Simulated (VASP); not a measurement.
A run of VASP 6.6.1:

INCAR

```
PREC     = Accurate       # precision mode
ENCUT    = 500            # plane-wave cutoff, eV
EDIFF    = 1E-6           # SCF threshold, eV
ISMEAR   = 0              # smearing method
SIGMA    = 0.1            # smearing width, eV
LREAL    = False          # projectors in reciprocal space
LASPH    = True           # aspherical terms in the spheres
NELM     = 120            # most SCF steps
ALGO     = Normal         # electronic algorithm
ISIF     = 2              # what is computed and relaxed
LWAVE    = False          # write WAVECAR
LCHARG   = False          # write CHGCAR
GGA      = PE             # functional
NBANDS   = 28             # bands
GGA_COMPAT= False
```

The input KPOINTS:

```
regular mesh
0
Gamma
  6 6 4
```

POSCAR

```
InSb2As3
1.0
    4.8393379104      0.0000000000      0.0000000000
   -2.4196689552      4.1909895679      0.0000000000
    0.0000000000      0.0000000000      9.0134577232
In Sb As
1 2 3
Direct
    0.0000000000      0.0000000000      0.5233761428
    0.3333333333      0.6666666667      0.8413399005
    0.3333333333      0.6666666667      0.1634409423
    0.6666666667      0.3333333333      0.4600135122
    0.6666666667      0.3333333333      0.1851053473
    0.0000000000      0.0000000000      0.8267231847
```

Potentials or basis: VASP PAW PBE potentials, release 64 (In_d, Sb, As).

Launch:

```bash
$ cat potpaw_PBE.64/In_d/POTCAR potpaw_PBE.64/Sb/POTCAR potpaw_PBE.64/As/POTCAR > POTCAR
$ mpirun -np 1 vasp_std > vasp.out
```

Hardware: 1 thread of Intel(R) Xeon(R) Processor (Emerald Rapids), with other jobs on the host.

How long does it take, and how much memory?

Run time: 100 s on 1 thread of Intel(R) Xeon(R) Processor (Emerald Rapids) (shared host), peak memory 0.36 GiB. Counts: scf iterations 14, k points 24.
